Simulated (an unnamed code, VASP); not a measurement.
**CeCr2B2C: VASP beside the unnamed code**

The input POSCAR:

```
CeCr2B2C
1.0
    3.8004110000      0.0000000000      0.0000000000
    0.0000000000      3.8004110000      0.0000000000
    0.0000000000      0.0000000000      5.0056730000
Ce B Cr C
1 2 2 1
Direct
    0.0000000000      0.0000000000      0.0000000000
    0.5000000000      0.5000000000      0.2240000000
    0.5000000000      0.5000000000      0.7760000000
    0.0000000000      0.5000000000      0.5000000000
    0.5000000000      0.0000000000      0.5000000000
    0.0000000000      0.0000000000      0.5000000000
```

Contents of INCAR.step1:

```
PREC = Accurate
ENCUT = 600
ISMEAR = -5
SIGMA = 0.1
LREAL = False
LASPH = True
NELM = 100
GGA = PE
ALGO = Normal
EDIFF = 1E-4
LWAVE = True
LCHARG = False
```

File INCAR.step2:

```
PREC = Accurate
ENCUT = 600
EDIFF = 1E-6
ISMEAR = -5
SIGMA = 0.1
LREAL = False
LASPH = True
NELM = 100
ALGO = Normal
ISIF = 3
LWAVE = False
LCHARG = False
METAGGA = R2SCAN
LMIXTAU = True
IBRION = 2
NSW = 60
EDIFFG = -0.01
ISTART = 1
```

File KPOINTS:

```
regular mesh
0
Gamma
  5 5 4
```

Input for the unnamed code:

```yaml
crystal:
  lattice:
    - [3.800411, 0.0, 0.0]
    - [0.0, 3.800411, 0.0]
    - [0.0, 0.0, 5.005673]
  atoms:
    - { symbol: Ce, position: [0.0, 0.0, 0.0] }
    - { symbol: B, position: [0.5, 0.5, 0.224] }
    - { symbol: B, position: [0.5, 0.5, 0.776] }
    - { symbol: Cr, position: [0.0, 0.5, 0.5] }
    - { symbol: Cr, position: [0.5, 0.0, 0.5] }
    - { symbol: C, position: [0.0, 0.0, 0.5] }
  symmetry: { tolerance: 0.0003 }
kpoints:
  mp_grid: { grid: [5, 5, 4], shift: [0, 0, 0] }
magnetization:
  spin_polarized: false
scf:
  occupations: { method: tetrahedron }
  mixing: { preconditioner: none }
hamiltonian:
  pseudopotentials: { kind: paw }
  xc: r2scan
basis:
  ecutwfc: 500
output:
  forces: true
  stress: true
  eigenvalues: true
relax:
  max_steps: 40
  cell: {}
```

Alike in both runs: task relaxation of cell and atoms; functional r2SCAN; k mesh 5 × 5 × 4; occupations tetrahedron; no spin polarisation.

|  | VASP | unnamed code |
| --- | --- | --- |
| version | VASP 6.6.1 | unnamed code |
| potentials or method | VASP PAW PBE potentials, release 64 (Ce, B, Cr_pv, C) | PAW plane waves |
| plane-wave cutoff (eV) | 600 | 500 |
| valence electrons in the cell | 46 | 50 |

```csv
,VASP,unnamed code,unnamed code less VASP
"gap on the k mesh at the Fermi level, each at its own relaxed structure (eV)",none,none,-
relaxed volume (Å³/atom),11.61,11.60,-0.016
relaxed length of the cell vector where the two differ most in proportion (Å),3.762,3.760,-0.0022
```

VASP's potentials were made for PBE, not for r2SCAN. A gap of «none» marks a metal or a gap that the smearing closes. VASP's potentials hold 46 valence electrons a cell and the unnamed code's 50, so a difference there can come from the potentials and not from the codes. The unnamed code's warnings: band table not solved further, forces under tetrahedra, tetrahedron derivatives may miss energy slope.

Spin-orbit coupling is off throughout.
